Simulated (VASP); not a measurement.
# CdTe (F-43m) in VASP: a series of runs

Runs on CdTe. Level: LDA. Tasks: elastic constants.

Program: VASP 6.6.1. These are calculated values, not measurements. Logs are shortened: lines on timing, memory, paths and dates and some standing lists are left out, and cuts for length are marked.

## Step 1: The cell of the first run

Symmetry: F-43m, No. 216, cubic system. The conventional cell has a = 6.367 Å, b = 6.367 Å, c = 6.367 Å, α = 90.00°, β = 90.00°, γ = 90.00°. Within 3.6 Å of Cd (site symmetry -43m) lie 4 Te at 2.76 Å. Te (site symmetry -43m) has 4 Cd at 2.76 Å within 3.6 Å.

## Step 2: Elastic constants, LDA

INCAR

```
ALGO     = Normal         # electronic algorithm
EDIFF    = 1E-8           # SCF threshold, eV
ENCUT    = 600            # plane-wave cutoff, eV
IBRION   = 6              # ionic algorithm
ISIF     = 3              # what is computed and relaxed
ISMEAR   = 0              # smearing method
LASPH    = T              # aspherical terms in the spheres
LCHARG   = T              # write CHGCAR
LREAL    = F              # projectors in reciprocal space
LWAVE    = F              # write WAVECAR
NELM     = 60             # most SCF steps
NFREE    = 2            
NSW      = 1              # ionic steps
POTIM    = 0.015          # step
PREC     = Accurate       # precision mode
SIGMA    = 0.01           # smearing width, eV
```

KPOINTS

```
k-points
0
Gamma
  6 6 6
```

POSCAR

```
CdTe
1.0
    0.0000000000      3.1834610138      3.1834610138
    3.1834610138      0.0000000000      3.1834610138
    3.1834610138      3.1834610138      0.0000000000
Cd Te
1 1
Direct
    0.0000000000      0.0000000000      0.0000000000
    0.7500000000      0.7500000000      0.7500000000
```

Potentials or basis: VASP PAW LDA potentials, release 64 (Cd, Te).

The run is started by

```sh
> cat potpaw_LDA.64/Cd/POTCAR potpaw_LDA.64/Te/POTCAR > POTCAR
> mpirun -np 1 vasp_std > vasp.out
```

OUTCAR:

```text
EDIFF = 1E-8
   ENCUT = 600
   IBRION = 6
   ISIF = 3
   ISMEAR = 0
   LASPH = T
   LREAL = F
   NELM = 60
   NFREE = 2
   NSW = 1
   POTIM = 0.015
   PREC = Accurate

 ion  position               nearest neighbor table
   1  0.000  0.000  0.000-   2 2.76   2 2.76   2 2.76   2 2.76
   2  0.750  0.750  0.750-   1 2.76   1 2.76   1 2.76   1 2.76

  LATTYP: Found a face centered cubic cell.
 ALAT       =     6.3669220276

  Lattice vectors:

 A1 = (   0.0000000000,   3.1834610138,   3.1834610138)
 A2 = (   3.1834610138,   0.0000000000,   3.1834610138)
 A3 = (   3.1834610138,   3.1834610138,   0.0000000000)

Analysis of symmetry for initial positions (statically):
=====================================================================
 Subroutine PRICEL returns:
 Original cell was already a primitive cell.

 Routine SETGRP: Setting up the symmetry group for a
 face centered cubic supercell.

 Subroutine GETGRP returns: Found 24 space group operations
 (whereof 24 operations were pure point group operations)
 out of a pool of 48 trial point group operations.

The static configuration has the point symmetry T_d .

Analysis of symmetry for dynamics (positions and initial velocities):
=====================================================================
 Subroutine PRICEL returns:
 Original cell was already a primitive cell.

 Routine SETGRP: Setting up the symmetry group for a
 face centered cubic supercell.

 Subroutine GETGRP returns: Found 24 space group operations
 (whereof 24 operations were pure point group operations)
 out of a pool of 48 trial point group operations.

The dynamic configuration has the point symmetry T_d .

 Subroutine INISYM returns: Found 24 space group operations
 (whereof 24 operations are pure point group operations),
 and found     1 'primitive' translations

[... 706 lines left out ...]
      4      -5.5500      2.00000
      5      -5.5122      2.00000
      6      -5.1122      2.00000
      7      -1.9195      2.00000
      8       0.8136      2.00000
      9       1.4483      2.00000
     10       5.4007      0.00000
     11       7.2498      0.00000
     12       8.5164      0.00000
     13       9.2026      0.00000

 [... further k-points ...]

------------------------ aborting loop because EDIFF is reached ----------------------------------------

  FORCE on cell =-STRESS in cart. coord.  units (eV):
  Direction    XX          YY          ZZ          XY          YZ          ZX
  --------------------------------------------------------------------------------------
  -------------------------------------------------------------------------------------
  Total        0.4954394      0.4974324      0.4974324      0.0000000     -0.1103638      0.0000000
  in kB       12.3019093     12.3513964     12.3513964      0.0000000     -2.7403652      0.0000000
  external PRESSURE =      12.3349007 kB  Pullay stress =       0.0000000 kB
[... 17 lines left out ...]
  FREE ENERGIE OF THE ION-ELECTRON SYSTEM (eV)
  ---------------------------------------------------
  free  energy   TOTEN  =        -6.0371276963 eV

  energy  without entropy=       -6.0371276963  energy(sigma->0) =       -6.03712770

 INTERNAL STRAIN TENSORS FROM STRAINED CELLS
 ============================================

 INTERNAL STRAIN TENSOR FOR ION    1 for displacements in x,y,z  (eV/Angst):
          X           Y           Z          XY          YZ          ZX
  --------------------------------------------------------------------------------
  x    -0.00000     0.00000     0.00000    -0.00000    -7.32509    -0.00000
  y    -0.00000     0.00000     0.00000    -0.00000    -0.00000    -7.32518
  z    -0.00000     0.00000     0.00000    -7.32608    -0.00000    -0.00000

 INTERNAL STRAIN TENSORS FROM DISPLACED ATOMS
 ============================================

 INTERNAL STRAIN TENSOR FOR ION    1 for displacements in x,y,z  (eV/Angst):
          X           Y           Z          XY          YZ          ZX
  --------------------------------------------------------------------------------
  x     0.00000     0.00000     0.00000     0.00000    -7.35770     0.00000
  y     0.00000     0.00000     0.00000     0.00000     0.00000    -7.35770
  z     0.00000     0.00000     0.00000    -7.35770     0.00000     0.00000

 INTERNAL STRAIN TENSOR FOR ION    2 for displacements in x,y,z  (eV/Angst):
          X           Y           Z          XY          YZ          ZX
  --------------------------------------------------------------------------------
  x     0.00000     0.00000     0.00000     0.00000     7.36140     0.00000
  y     0.00000    -0.00000     0.00000     0.00000     0.00000     7.36140
  z     0.00000     0.00000     0.00000     7.36140     0.00000     0.00000

 Eigenvectors and eigenvalues of the dynamical matrix
 ----------------------------------------------------

   1 f  =    4.658090 THz    29.267640 2PiTHz  155.377143 cm-1    19.264302 meV
             X         Y         Z           dx          dy          dz
      0.000000  0.000000  0.000000     0.000000   -0.000000    0.729264
      4.775192  4.775192  4.775192     0.000000   -0.000000   -0.684233
[... 21 lines left out ...]
   6 f/i=    0.000856 THz     0.005380 2PiTHz    0.028559 cm-1     0.003541 meV
             X         Y         Z           dx          dy          dz
      0.000000  0.000000  0.000000     0.538405   -0.418861   -0.053383
      4.775192  4.775192  4.775192     0.573839   -0.446428   -0.056897

--------------------------------------------------------------------------------------------------------

 ELASTIC MODULI CONTR FROM IONIC RELAXATION (kBar)
 Direction    XX          YY          ZZ          XY          YZ          ZX
 --------------------------------------------------------------------------------
 XX          -0.0000     -0.0000     -0.0000     -0.0000     -0.0000     -0.0000
 YY          -0.0000     -0.0000     -0.0000     -0.0000     -0.0000      0.0000
 ZZ          -0.0000     -0.0000     -0.0000     -0.0000     -0.0000     -0.0000
 XY          -0.0000     -0.0000     -0.0000   -253.4847      0.0000      0.0000
 YZ          -0.0000     -0.0000     -0.0000      0.0000   -253.4847      0.0000
 ZX          -0.0000      0.0000     -0.0000      0.0000      0.0000   -253.4847
 --------------------------------------------------------------------------------

 TOTAL ELASTIC MODULI (kBar)
 Direction    XX          YY          ZZ          XY          YZ          ZX
 --------------------------------------------------------------------------------
 XX         623.4957    449.9487    449.9487     -0.0000      0.0000     -0.0000
 YY         449.9487    623.4957    449.9487     -0.0000     -0.0000      0.0000
 ZZ         449.9487    449.9487    623.4957      0.0000     -0.0000     -0.0000
 XY          -0.0000     -0.0000      0.0000    210.5698      0.0000      0.0000
 YZ           0.0000     -0.0000     -0.0000      0.0000    210.5698      0.0000
 ZX          -0.0000      0.0000     -0.0000      0.0000      0.0000    210.5698
 --------------------------------------------------------------------------------
```

stdout:

```text
POSCAR found type information on POSCAR CdTe
 POSCAR found :  2 types and       2 ions
 scaLAPACK will be used
 LDA part: xc-table for (Slater(with rela. corr.)+CA(PZ))
 , standard interpolation
 POSCAR, INCAR and KPOINTS ok, starting setup
 FFT: planning ... GRIDC
 FFT: planning ... GRID_SOFT
 FFT: planning ... GRID
 WAVECAR not read
 entering main loop
 Found     2 degrees of freedom:
 Adding 6 more for cell shape distortion
 Finite differences POTIM= 0.01500 DOF=   8
 bond charge predicted
 Finite differences progress:
 bond charge predicted
 Finite differences progress:
 bond charge predicted
 Finite differences progress:
 bond charge predicted
 Finite differences progress:
 bond charge predicted
 Finite differences progress:
 bond charge predicted
 Finite differences progress:
 bond charge predicted
 Finite differences progress:
 bond charge predicted
 Finite differences progress:
 bond charge predicted
 Finite differences progress:
 bond charge predicted
 Finite differences progress:
 bond charge predicted
 Finite differences progress:
 bond charge predicted
 Finite differences progress:
 bond charge predicted
 Finite differences progress:
 bond charge predicted
 Finite differences progress:
 bond charge predicted
 Finite differences progress:
 bond charge predicted
 Finite differences progress:
```

Run time: 3.8 min. Hardware: 1 thread of Intel Xeon 6975P-C (Granite Rapids), shared host; peak memory 0.25 GiB.

What came out:

* Elastic constants C11, C12, C44: 64, 46, 21 GPa
* Voigt bulk modulus: 52 GPa
* Highest phonon frequency at Γ, LO-TO splitting left out: 155 cm⁻¹

Phonon frequencies in cm⁻¹ (negative: imaginary):
```csv
q point,frequencies
"(0.000, 0.000, 0.000)",0 0 0 155 155 155
```

Elastic tensor in Voigt notation (GPa, in the Cartesian axes of the cell as first typed):
```
64 46 46  0  0  0
46 64 46  0  0  0
46 46 64  0  0  0
 0  0  0 21  0  0
 0  0  0  0 21  0
 0  0  0  0  0 21
```

Clamped-ion elastic tensor (GPa):
```
64 46 46  0  0  0
46 64 46  0  0  0
46 46 64  0  0  0
 0  0  0 46  0  0
 0  0  0  0 46  0
 0  0  0  0  0 46
```

Pressure term: the cell is under a pressure of 1.2 GPa, the mean of the first three numbers on OUTCAR's first "in kB" line. That line isn't among those quoted here. By the convention of its IBRION = 6 tables, VASP leaves the pressure out of the nine constants of the upper-left block (C11, C12, …, C33). The slopes of stress against strain, which give the moduli and decide stability, include it. So 1.2 GPa was added to those nine, and the others, such as C44, are unchanged. That makes C11 64 GPa in place of 62, and the Voigt bulk modulus 52 GPa in place of 51. The table in the OUTCAR excerpt is as VASP printed it.

Caveat: the cell is under stress, which shifts elastic constants; spin-orbit coupling is left out, which moves the levels of the heavy elements.

## Step 3: Elastic constants, LDA

This run uses another cell than the first one, of 32.92 Å³/atom.

INCAR

```
SYSTEM = CdTe
PREC = Accurate
ENCUT = 600
EDIFF = 1E-8
ISMEAR = 0
SIGMA = 0.01
LREAL = .FALSE.
LASPH = .TRUE.
NELM = 100
ALGO = Normal
ISIF = 3
LWAVE = .FALSE.
LCHARG = .FALSE.
GGA = CA
NBANDS = 16
IBRION = 6
NFREE = 2
POTIM = 0.015
NSW = 1
```

KPOINTS

```
Automatic mesh
0
G
  6 6 6
  0 0 0
```

POSCAR

```
CdTe
1.0
    0.0000000000      3.2050000000      3.2050000000
    3.2050000000      0.0000000000      3.2050000000
    3.2050000000      3.2050000000      0.0000000000
Cd Te
1 1
Direct
    0.0000000000      0.0000000000      0.0000000000
    0.7500000000      0.7500000000      0.7500000000
```

Potentials or basis: VASP PAW LDA potentials, release 64 (Cd, Te).

The run is started by

```sh
> cat potpaw_LDA.64/Cd/POTCAR potpaw_LDA.64/Te/POTCAR > POTCAR
> mpirun -np 1 vasp_std > vasp.out
```

OUTCAR:

```text
SYSTEM = CdTe
   PREC = Accurate
   ENCUT = 600
   EDIFF = 1E-8
   ISMEAR = 0
   LREAL = .FALSE.
   LASPH = .TRUE.
   NELM = 100
   ISIF = 3
   GGA = CA
   IBRION = 6
   NFREE = 2
   POTIM = 0.015
   NSW = 1

 ion  position               nearest neighbor table
   1  0.000  0.000  0.000-   2 2.78   2 2.78   2 2.78   2 2.78
   2  0.750  0.750  0.750-   1 2.78   1 2.78   1 2.78   1 2.78

  LATTYP: Found a face centered cubic cell.
 ALAT       =     6.4100000000

  Lattice vectors:

 A1 = (   0.0000000000,   3.2050000000,   3.2050000000)
 A2 = (   3.2050000000,   0.0000000000,   3.2050000000)
 A3 = (   3.2050000000,   3.2050000000,   0.0000000000)

Analysis of symmetry for initial positions (statically):
=====================================================================
 Subroutine PRICEL returns:
 Original cell was already a primitive cell.

 Routine SETGRP: Setting up the symmetry group for a
 face centered cubic supercell.

 Subroutine GETGRP returns: Found 24 space group operations
 (whereof 24 operations were pure point group operations)
 out of a pool of 48 trial point group operations.

The static configuration has the point symmetry T_d .

Analysis of symmetry for dynamics (positions and initial velocities):
[... 813 lines left out ...]
  -------------------------------------------------------------------------------------
  Total        0.0929626      0.0947341      0.0947341      0.0000000     -0.0988121      0.0000000
  in kB        2.2620631      2.3051690      2.3051690      0.0000000     -2.4043987      0.0000000
  external PRESSURE =       2.2908003 kB  Pullay stress =       0.0000000 kB
[... 17 lines left out ...]
  FREE ENERGIE OF THE ION-ELECTRON SYSTEM (eV)
  ---------------------------------------------------
  free  energy   TOTEN  =        -6.0434132706 eV

  energy  without entropy=       -6.0434132706  energy(sigma->0) =       -6.04341327

 INTERNAL STRAIN TENSORS FROM STRAINED CELLS
 ============================================

 INTERNAL STRAIN TENSOR FOR ION    1 for displacements in x,y,z  (eV/Angst):
          X           Y           Z          XY          YZ          ZX
  --------------------------------------------------------------------------------
  x    -0.00000    -0.00000    -0.00000     0.00000    -6.63160     0.00000
  y     0.00000     0.00000    -0.00000    -0.00000     0.00000    -6.63169
  z     0.00000    -0.00000    -0.00000    -6.63221     0.00000     0.00000

 INTERNAL STRAIN TENSORS FROM DISPLACED ATOMS
 ============================================

 INTERNAL STRAIN TENSOR FOR ION    1 for displacements in x,y,z  (eV/Angst):
          X           Y           Z          XY          YZ          ZX
  --------------------------------------------------------------------------------
  x     0.00000    -0.00000    -0.00000     0.00000    -6.58524     0.00000
  y    -0.00000     0.00000    -0.00000     0.00000     0.00000    -6.58524
  z    -0.00000    -0.00000     0.00000    -6.58524     0.00000     0.00000

 INTERNAL STRAIN TENSOR FOR ION    2 for displacements in x,y,z  (eV/Angst):
          X           Y           Z          XY          YZ          ZX
  --------------------------------------------------------------------------------
  x     0.00000     0.00000     0.00000     0.00000     6.58762     0.00000
  y    -0.00000    -0.00000    -0.00000     0.00000     0.00000     6.58762
  z     0.00000     0.00000     0.00000     6.58762     0.00000     0.00000

 Eigenvectors and eigenvalues of the dynamical matrix
 ----------------------------------------------------

   1 f  =    4.491629 THz    28.221740 2PiTHz  149.824629 cm-1    18.575878 meV
             X         Y         Z           dx          dy          dz
      0.000000  0.000000  0.000000     0.000000    0.728633    0.000000
      4.807500  4.807500  4.807500     0.000000   -0.684904    0.000000
[... 21 lines left out ...]
   6 f/i=    0.003311 THz     0.020803 2PiTHz    0.110438 cm-1     0.013693 meV
             X         Y         Z           dx          dy          dz
      0.000000  0.000000  0.000000     0.000000    0.000000   -0.684904
      4.807500  4.807500  4.807500     0.000000    0.000000   -0.728633

--------------------------------------------------------------------------------------------------------

 ELASTIC MODULI CONTR FROM IONIC RELAXATION (kBar)
 Direction    XX          YY          ZZ          XY          YZ          ZX
 --------------------------------------------------------------------------------
 XX          -0.0000     -0.0000     -0.0000     -0.0000     -0.0000     -0.0000
 YY          -0.0000     -0.0000     -0.0000     -0.0000     -0.0000      0.0000
 ZZ          -0.0000     -0.0000     -0.0000     -0.0000     -0.0000     -0.0000
 XY          -0.0000     -0.0000     -0.0000   -213.9546      0.0000      0.0000
 YZ          -0.0000     -0.0000     -0.0000      0.0000   -213.9546      0.0000
 ZX          -0.0000      0.0000     -0.0000      0.0000      0.0000   -213.9546
 --------------------------------------------------------------------------------

 TOTAL ELASTIC MODULI (kBar)
 Direction    XX          YY          ZZ          XY          YZ          ZX
 --------------------------------------------------------------------------------
 XX         591.3663    409.0146    409.0146     -0.0000     -0.0000      0.0000
 YY         409.0146    591.3663    409.0146     -0.0000     -0.0000      0.0000
 ZZ         409.0146    409.0146    591.3663     -0.0000     -0.0000      0.0000
 XY          -0.0000     -0.0000     -0.0000    213.0999      0.0000      0.0000
 YZ          -0.0000     -0.0000     -0.0000      0.0000    213.0999      0.0000
 ZX           0.0000      0.0000      0.0000      0.0000      0.0000    213.0999
 --------------------------------------------------------------------------------
```

OSZICAR:

```text
N       E                     dE             d eps       ncg     rms          rms(c)
DAV:   1     0.110383017897E+03    0.11038E+03   -0.89718E+03   512   0.110E+03
DAV:   2    -0.224731721438E+01   -0.11263E+03   -0.10705E+03   608   0.253E+02
[... 200 lines left out ...]
DAV:   1    -0.604287044484E+01    0.54283E-03   -0.26434E-01  1528   0.219E+00    0.181E-01
DAV:   2    -0.604345196649E+01   -0.58152E-03   -0.72785E-03  1616   0.466E-01    0.852E-02
DAV:   3    -0.604341553456E+01    0.36432E-04   -0.12613E-04  2048   0.723E-02    0.364E-02
DAV:   4    -0.604341333482E+01    0.21997E-05   -0.93111E-06  1744   0.207E-02    0.143E-02
DAV:   5    -0.604341325713E+01    0.77695E-07   -0.80817E-07  1888   0.608E-03    0.486E-03
DAV:   6    -0.604341327756E+01   -0.20435E-07   -0.86756E-08  1896   0.165E-03    0.835E-04
DAV:   7    -0.604341327064E+01    0.69267E-08   -0.16898E-08  1512   0.866E-04
  17 F= -.60434133E+01 E0= -.60434133E+01  d E =-.974554E-45
```

It took 5.1 min on 1 thread of Intel Xeon 6975P-C (Granite Rapids), shared host; peak memory 0.28 GiB.

Results:

* Elastic constants C11, C12, C44: 59, 41, 21 GPa
* Voigt bulk modulus: 47 GPa
* Highest phonon frequency at Γ, LO-TO splitting left out: 150 cm⁻¹

Phonon frequencies in cm⁻¹ (negative: imaginary):
| q point | frequencies |
| --- | --- |
| (0.000, 0.000, 0.000) | 0 0 0 150 150 150 |

Elastic tensor in Voigt notation (GPa, in the Cartesian axes of the cell as first typed):
```
59 41 41  0  0  0
41 59 41  0  0  0
41 41 59  0  0  0
 0  0  0 21  0  0
 0  0  0  0 21  0
 0  0  0  0  0 21
```

Clamped-ion elastic tensor (GPa):
```
59 41 41  0  0  0
41 59 41  0  0  0
41 41 59  0  0  0
 0  0  0 43  0  0
 0  0  0  0 43  0
 0  0  0  0  0 43
```

Pressure term: here the cell is under a pressure of 0.23 GPa, so 0.23 GPa was added to the nine constants of the upper-left block (C11, C12, …, C33). The stress quoted in this step is from later in the run. The table in the OUTCAR excerpt is as VASP printed it.

Caveat: spin-orbit coupling is left out, which moves the levels of the heavy elements.
